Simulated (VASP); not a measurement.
# CO2 (I-42d) in VASP: a series of runs, part 2 of 2

VASP 6.6.1. Earlier steps stand in the parts before.

## (3) Single point, PBE (8.31 Å³/atom)

This run uses another cell than the first one, of 8.31 Å³/atom.

The input, INCAR:

```
SYSTEM = CO2
ALGO     = Normal         ! electronic algorithm
EDIFF    = 1E-6           ! SCF threshold, eV
ENCUT    = 1340           ! plane-wave cutoff, eV
GGA      = PE             ! functional
GGA_COMPAT= .False.      
ISIF     = 2              ! what is computed and relaxed
ISMEAR   = 0              ! smearing method
LASPH    = .True.         ! aspherical terms in the spheres
LCHARG   = .True.         ! write CHGCAR
LELF     = .True.         ! ELF
LREAL    = .False.        ! projectors in reciprocal space
LVHAR    = .True.       
LWAVE    = .False.        ! write WAVECAR
NBANDS   = 25             ! bands
NELM     = 120            ! most SCF steps
PREC     = Accurate       ! precision mode
SIGMA    = 0.02           ! smearing width, eV
```

The input, KPOINTS:

```
k-points
0
Gamma
  8 8 8
  0 0 0
```

The input, POSCAR:

```
CO2
1.0
   -2.0329629097      2.0329629097      3.0152114812
    2.0329629097     -2.0329629097      3.0152114812
    2.0329629097      2.0329629097     -3.0152114812
C O
2 4
Direct
    0.0000000000      0.0000000000      0.0000000000
    0.7500000000      0.2500000000      0.5000000000
    0.3750000000      0.2795005369      0.4045005369
    0.7204994631      0.1250000000      0.0954994631
    0.8750000000      0.9704994631      0.5954994631
    0.0295005369      0.6250000000      0.9045005369
```

Potentials or basis: VASP PAW PBE potentials, release 64 (C_h, O_h).

The run is started by

```console
$ cat potpaw_PBE.64/C_h/POTCAR potpaw_PBE.64/O_h/POTCAR > POTCAR
$ mpirun -np 1 vasp_std > vasp.out
```

OUTCAR:

```text
SYSTEM = CO2
   EDIFF = 1E-6
   ENCUT = 1340
   GGA = PE
   ISIF = 2
   ISMEAR = 0
   LASPH = .True.
   LREAL = .False.
   NELM = 120
   PREC = Accurate

 ion  position               nearest neighbor table
   1  0.000  0.000  0.000-   3 1.41   4 1.41   5 1.41   6 1.41
   2  0.750  0.250  0.500-   3 1.41   4 1.41   5 1.41   6 1.41
   3  0.375  0.280  0.405-   1 1.41   2 1.41
   4  0.720  0.125  0.095-   1 1.41   2 1.41
   5  0.875  0.970  0.595-   1 1.41   2 1.41
   6  0.030  0.625  0.905-   1 1.41   2 1.41

  LATTYP: Found a body centered tetragonal cell.
 ALAT       =     4.0659258194
 C/A-ratio  =     1.4831610881

  Lattice vectors:

 A1 = (  -2.0329629097,   2.0329629097,   3.0152114812)
 A2 = (   2.0329629097,  -2.0329629097,   3.0152114812)
 A3 = (   2.0329629097,   2.0329629097,  -3.0152114812)

Analysis of symmetry for initial positions (statically):
=====================================================================
 Subroutine PRICEL returns:
 Original cell was already a primitive cell.

 Routine SETGRP: Setting up the symmetry group for a
 body centered tetragonal supercell.

 Subroutine GETGRP returns: Found  8 space group operations
 (whereof  4 operations were pure point group operations)
 out of a pool of 16 trial point group operations.

The static configuration has the point symmetry S_4 .
 The point group associated with its full space group is D_2d.

Analysis of symmetry for dynamics (positions and initial velocities):
=====================================================================
 Subroutine PRICEL returns:
 Original cell was already a primitive cell.

 Routine SETGRP: Setting up the symmetry group for a
 body centered tetragonal supercell.

 Subroutine GETGRP returns: Found  8 space group operations
 (whereof  4 operations were pure point group operations)
 out of a pool of 16 trial point group operations.

[... 125 lines left out ...]
   EFERMI_NEDOS =   21; number of points for ismear=-14 and -15
   IALGO  =     38    algorithm
   IMIX   =      4    mixing-type and parameters
     AMIX     =   0.40;   BMIX     =  1.00
     AMIX_MAG =   1.60;   BMIX_MAG =  1.00
  volume/ion in A,a.u.               =       8.31        56.06
  Fermi-wavevector in a.u.,A,eV,Ry     =   1.412253  2.668772 27.136267  1.994459
  Thomas-Fermi vector in A             =   2.534021
   LORBIT       =      0    0 simple, 1 ext, 2 COOP (PROOUT), +10 PAW based schemes
   GGA     = PE    functional components
   LHFCALC =     F    Hartree Fock is set to
   AEXX    =    0.0000 exact exchange contribution
   IVDW    =     0    specifies the selected vdW correction
   LEPSILON=     F    determine dielectric tensor
   LRPA    =     F    only Hartree local field effects (RPA)
 non-spin polarized calculation
 Gauss-broadening in eV      SIGMA  =   0.02
  energy-cutoff  :     1340.00
  volume of cell :       49.85
 maximum number of plane-waves:      5579
 NGX is ok and might be reduce to    50

 number of electron      32.0000000 magnetization

 Free energy of the ion-electron system (eV)
  ---------------------------------------------------
  ext. energy  EPLUGINS =         0.00000000
  ---------------------------------------------------
  free energy    TOTEN  =       -43.63778089 eV

  energy without entropy =      -43.63778089  energy(sigma->0) =      -43.63778089

 E-fermi :   2.5573     XC(G=0): -10.7355

 val. band max:        2.4262768529   @ k =   0.5000   0.5000   0.5000
 cond. band min:       9.9697724542   @ k =   0.0000   0.0000   0.0000
 fundamental gap:      7.5434956013
 Fermi energy:         2.5572935824

 k-point     1 :       0.0000    0.0000    0.0000
  band No.  band energies     occupation
      1     -21.1464      2.00000
      2     -16.3301      2.00000
      3     -16.3301      2.00000
      4     -15.6767      2.00000
      5     -12.1097      2.00000
      6      -7.0132      2.00000
[... 661 lines left out ...]
     24      16.4038      0.00000
     25      17.0472      0.00000

 [... further k-points ...]
[... 5 lines left out ...]
  --------------------------------------------------------------------------------------
  -------------------------------------------------------------------------------------
  Total       -2.3732412     -2.3732412     -2.3889668      0.0000000     -0.0000000      0.0000000
  in kB      -76.2808949    -76.2808949    -76.7863477      0.0000000     -0.0000000      0.0000000
  external PRESSURE =     -76.4493792 kB  Pullay stress =       0.0000000 kB

 VOLUME and BASIS-vectors are now :
 -----------------------------------------------------------------------------
  energy-cutoff  :     1340.00
  volume of cell :       49.85
      direct lattice vectors                 reciprocal lattice vectors
    -2.032962910  2.032962910  3.015211481     0.000000000  0.245946445  0.165825848
     2.032962910 -2.032962910  3.015211481     0.245946445  0.000000000  0.165825848
     2.032962910  2.032962910 -3.015211481     0.245946445  0.245946445  0.000000000

 POSITION                                       TOTAL-FORCE (eV/Angst)
 -----------------------------------------------------------------------------------
      0.00000      0.00000      0.00000         0.000000     -0.000000     -0.000000
      0.00000      2.03296      1.50761        -0.000000     -0.000000      0.000000
      0.62819      1.01648      0.75380         0.001292     -0.000000     -0.000000
     -1.01648      1.40478      2.26141         0.000000     -0.001292      0.000000
      1.40478      1.01648      3.76901        -0.001292     -0.000000      0.000000
      3.04944      0.62819     -0.75380         0.000000      0.001292     -0.000000
 -----------------------------------------------------------------------------------
    total drift:                                0.000000      0.000000      0.000000

  FREE ENERGIE OF THE ION-ELECTRON SYSTEM (eV)
  ---------------------------------------------------
  free  energy   TOTEN  =       -43.6377808926 eV

  energy  without entropy=      -43.6377808926  energy(sigma->0) =      -43.63778089
```

OSZICAR:

```text
N       E                     dE             d eps       ncg     rms          rms(c)
DAV:   1     0.331293399981E+03    0.33129E+03   -0.30950E+04  2950   0.266E+03
DAV:   2    -0.172847250310E+02   -0.34858E+03   -0.32448E+03  4190   0.420E+02
DAV:   3    -0.460568973455E+02   -0.28772E+02   -0.28410E+02  3970   0.121E+02
DAV:   4    -0.465018895965E+02   -0.44499E+00   -0.44349E+00  3707   0.159E+01
DAV:   5    -0.465117827320E+02   -0.98931E-02   -0.98741E-02  3977   0.228E+00    0.127E+01
DAV:   6    -0.436308723822E+02    0.28809E+01   -0.61853E+00  3859   0.202E+01    0.490E+00
DAV:   7    -0.436399254069E+02   -0.90530E-02   -0.74090E-01  3735   0.639E+00    0.285E+00
DAV:   8    -0.436400879869E+02   -0.16258E-03   -0.71218E-02  3902   0.287E+00    0.490E-01
DAV:   9    -0.436376073054E+02    0.24807E-02   -0.15357E-02  4003   0.113E+00    0.186E-01
DAV:  10    -0.436378050409E+02   -0.19774E-03   -0.20033E-03  3931   0.383E-01    0.786E-02
DAV:  11    -0.436377744953E+02    0.30546E-04   -0.31556E-04  3903   0.154E-01    0.194E-02
DAV:  12    -0.436377805903E+02   -0.60950E-05   -0.34028E-05  3936   0.542E-02    0.398E-03
DAV:  13    -0.436377808926E+02   -0.30230E-06   -0.11484E-06  2905   0.106E-02
   1 F= -.43637781E+02 E0= -.43637781E+02  d E =-.101657E-22
```

It took 2.2 min on 1 thread of Intel Xeon 6975P-C (Granite Rapids), shared host; peak memory 0.48 GiB.

Results:

```
Free energy            : -43.6378 eV
Pressure               : -7.6 GPa
Band gap on the k mesh : 7.54 eV (least direct gap 7.91 eV)
```

Caveat: the cell stands under tension.
